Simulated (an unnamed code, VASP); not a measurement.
# HfO2 in VASP and in the unnamed code

```
CELL_PARAMETERS angstrom
5.09650 0.00000 -0.01258
0.00000 5.17761 0.00000
-0.86787 0.00000 5.19972
ATOMIC_POSITIONS crystal
Hf 0.27715 0.04297 0.20818
Hf 0.72285 0.54297 0.29182
Hf 0.72285 0.95703 0.79182
Hf 0.27715 0.45703 0.70818
O 0.44715 0.75818 0.47999
O 0.55285 0.25818 0.02001
O 0.55285 0.24182 0.52001
O 0.44715 0.74182 0.97999
O 0.07119 0.33726 0.34094
O 0.92881 0.83726 0.15906
O 0.92881 0.66274 0.65906
O 0.07119 0.16274 0.84094
```

Alike in both runs: functional PBEsol; k mesh 5 × 5 × 5; occupations fermi-dirac, width 0.02 eV; no spin polarisation.

The unnamed code relaxed the structure, and its values are those at the end. VASP's run is a single point on that final structure, the one shown.

|  | VASP | unnamed code |
| --- | --- | --- |
| version | VASP 6.6.1 | unnamed code |
| potentials or method | VASP PAW PBE potentials, release 64 (Hf_pv, O) | plane-wave PAW, scalar-relativistic |
| plane-wave cutoff (eV) | 600 | 420 |
| valence electrons in the cell | 88 | 152 |

The unnamed code gave:

* gap on the k mesh at the Fermi level (eV): 4.03
* pressure (GPa): 0.0
* rms of the force components (eV/Å): 0.000

Q: Which values does VASP return?

A: gap on the k mesh at the Fermi level (eV): 3.99; pressure (GPa): -3.3; rms of the force components (eV/Å): 0.034.

VASP's potentials were made for PBE, not for PBEsol, and the unnamed code warns of the same on its side. VASP's potentials hold 88 valence electrons a cell and the unnamed code's 152, so a difference there can come from the potentials and not from the codes.

Neither program's run includes spin-orbit coupling.

How long it took:

|  | VASP | unnamed code |
| --- | --- | --- |
| wall time | not given | 31 s |
| run on | 1 core | 8 threads |
| processor | virtual AMD Turin | Intel Xeon 6975P-C (Granite Rapids) |
| launch command | `mpirun -np 1 vasp_std > vasp.out` | `dft run input.yaml --threads 8 --pin off --max-ram 22528MiB --backend cpu --events-out ev --progress --plain --runs-dir out` |

Each time is that of a single run on a shared host, so it is rough. The unnamed code's time covers its whole relaxation, of 10 steps. The unnamed code was a development build.
